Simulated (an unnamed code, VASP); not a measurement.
# Two plane-wave programs on InPN

Contents of INCAR:

```
ALGO = Normal ; DIPOL = 0.5 0.5 0.353
EDIFF = 1E-6 ; ENCUT = 520
GGA = PE ; GGA_COMPAT = False
IDIPOL = 3 ; ISIF = 2
ISMEAR = 0 ; IVDW = 12
LASPH = True ; LCHARG = False
LDIPOL = True ; LREAL = False
LWAVE = False ; NBANDS = 32
NELM = 120 ; NELMDL = -8
PREC = Accurate ; SIGMA = 0.05
```

File KPOINTS:

```
k-points
0
Gamma
  9 9 1
```

Contents of POSCAR:

```
InPN
1.0
    4.1676117152      0.0000000000      0.0000000000
   -2.0838058576      3.6092576185      0.0000000000
    0.0000000000      0.0000000000     22.7556022566
P In N
2 2 2
Direct
    0.0000000000      0.0000000000      0.1757808892
    0.3333333333      0.6666666667      0.3347508268
    0.3333333333      0.6666666667      0.2131655372
    0.6666666667      0.3333333333      0.3627942765
    1.5555555556      0.5555555556      0.4902354212
    1.5555555556      0.5555555556      0.5385751657
```

Input for the unnamed code:

```yaml
crystal:
  lattice:
    - [4.1676117152, 0.0, 0.0]
    - [-2.0838058576, 3.6092576185, 0.0]
    - [0.0, 0.0, 22.7556022566]
  atoms:
    - { symbol: P, position: [0.0, 0.0, 0.1757808892] }
    - { symbol: In, position: [0.3333333333, 0.6666666667, 0.2131655372] }
    - { symbol: P, position: [0.3333333333, 0.6666666667, 0.3347508268] }
    - { symbol: In, position: [0.6666666667, 0.3333333333, 0.3627942765] }
    - { symbol: "N", position: [1.5555555556, 0.5555555556, 0.4902354212] }
    - { symbol: "N", position: [1.5555555556, 0.5555555556, 0.5385751657] }
basis:
  ecutwfc: 420
kpoints:
  mp_grid: { grid: [9, 9, 1] }
hamiltonian:
  xc: pbe
  pseudopotentials: { kind: paw, paw: { folder: soft_1 } }
  dispersion: d3bj
scf:
  occupations: { method: gaussian, width: 0.05 }
output:
  forces: true
  eigenvalues: true
efield:
  axis: 3
  dipole_correction: true
  ramp_width: 0.04
```

Alike in both runs: task single point; functional PBE; dispersion D3(BJ); k mesh 9 × 9 × 1; occupations gaussian, width 0.05 eV; no spin polarisation.

|  | VASP | unnamed code |
| --- | --- | --- |
| version | VASP 6.6.1 | unnamed code |
| potentials or method | VASP PAW PBE potentials, release 64 (P, In_d, N) | scalar-relativistic, plane waves, PAW |
| plane-wave cutoff (eV) | 520 | 420 |
| valence electrons in the cell | 46 | 46 |

VASP gave:

| Item | Value |
| --- | --- |
| gap on the k mesh at the Fermi level (eV) | none |
| rms of the force components (eV/Å) | 0.850 |

Question: What did the unnamed code give for the same quantities?

Answer: gap on the k mesh at the Fermi level (eV): none; rms of the force components (eV/Å): 0.292.

A gap of «none» marks a metal or a gap that the smearing closes. One of these differences is far larger than is usual between the two programs; its cause wasn't traced.

Noted on VASP's run: the standard files for N, O and F lose accuracy on very short bonds.

Time and hardware:

- unnamed code: 59 s of wall time on 1 thread of an Arm Neoverse V2, started by `dft run input.yaml --threads 1 --pin off --max-ram 3072MiB --backend cpu --events-out ev --progress --plain --runs-dir out`.

Each run was timed once on a shared host, so it is rough. A time includes anything else that the run computed. The unnamed code was a development build.
